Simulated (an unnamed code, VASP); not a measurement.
## BAs in VASP and in the unnamed code

File POSCAR:

```
BAs
1.0
    0.0000000000      2.3918699019      2.5143336409
    2.3918699019      0.0000000000      2.5143336409
    2.3918699019      2.3918699019      0.0000000000
B As
1 1
Direct
    0.0000000000      0.0000000000      0.0000000000
    0.2500000000      0.2500000000      0.2500000000
```

INCAR.step1

```
SYSTEM = BAs
PREC = Accurate ; ENCUT = 520
ISMEAR = 0 ; SIGMA = 0.01
LREAL = .FALSE. ; LASPH = .TRUE.
NELM = 60 ; NBANDS = 11
GGA = PE ; ALGO = Normal
EDIFF = 1E-4 ; LWAVE = .TRUE.
LCHARG = .FALSE.
```

INCAR.step2

```
SYSTEM = BAs
PREC = Accurate ; ENCUT = 520
EDIFF = 1E-6 ; ISMEAR = 0
SIGMA = 0.01 ; LREAL = .FALSE.
LASPH = .TRUE. ; NELM = 60
ALGO = Normal ; ISIF = 2
LWAVE = .FALSE. ; LCHARG = .FALSE.
METAGGA = R2SCAN ; LMIXTAU = .TRUE.
NBANDS = 11 ; ISTART = 1
```

KPOINTS

```
Automatic mesh
0
G
  10 10 10
  0 0 0
```

Input for the unnamed code:

```yaml
crystal:
  lattice:
    - [0.0, 2.3918699019, 2.5143336409]
    - [2.3918699019, 0.0, 2.5143336409]
    - [2.3918699019, 2.3918699019, 0.0]
  atoms:
    - { symbol: B, position: [0.0, 0.0, 0.0] }
    - { symbol: As, position: [0.25, 0.25, 0.25] }
kpoints:
  mp_grid: { grid: [10, 10, 10] }
  band_path:
    path:
      - [0.0, 0.0, 0.0]
      - [-0.5, -0.5, 0.0]
      - [-0.375, -0.375, 0.25]
      - [-0.375, 0.0, 0.375]
      - [0.0, 0.0, 0.5]
      - [-0.5, -0.25, 0.25]
      - [0.0, 0.395833, 0.395833]
    npoints: 1
hamiltonian:
  xc: r2scan
scf:
  occupations: { method: fixed }
  n_extra_bands: 4
output:
  forces: true
  stress: true
  eigenvalues: true
```

Change from the starting cell: uniaxial_z strain +5.1%.

Alike in both runs: task single point; functional r2SCAN; k mesh 10 × 10 × 10; no spin polarisation.

|  | VASP | unnamed code |
| --- | --- | --- |
| version | VASP 6.6.1 | unnamed code |
| potentials or method | VASP PAW PBE potentials, release 64 (B, As) | plane waves, PAW |
| plane-wave cutoff (eV) | 520 | 500 |
| occupations | gaussian, width 0.01 eV | fixed |
| valence electrons in the cell | 8 | 18 |

VASP gave:

| Item | Value |
| --- | --- |
| gap on the k mesh at the Fermi level (eV) | 1.04 |
| pressure (GPa) | -6.2 |
| traceless stress, the component that is largest in VASP (GPa) | -7.54 |

Q: What did the unnamed code give for the same quantities?

A: gap on the k mesh at the Fermi level (eV): 1.04; pressure (GPa): -6.3; traceless stress, the component that is largest in VASP (GPa): -7.55.

VASP's potentials were made for PBE, not for r2SCAN. VASP's potentials hold 8 valence electrons a cell and the unnamed code's 18, so a difference there can come from the potentials and not from the codes.

Run times:

|  | VASP | unnamed code |
| --- | --- | --- |
| wall time | not given | 3.9 s |
| run on | 1 core | 4 threads |
| processor | Intel Xeon Platinum 8259CL (Skylake/Cascade Lake) | Intel Xeon Platinum 8259CL (Skylake/Cascade Lake) |
| launch command | `mpirun -np 1 vasp_std > vasp.out` | `dft run input.yaml --threads 4 --pin off --max-ram 4608MiB --backend cpu --events-out ev --progress --plain --runs-dir out` |

Each time is that of a single run on a host shared with other jobs, which can slow it. A run may also have computed things that aren't shown. The unnamed code was a development build.
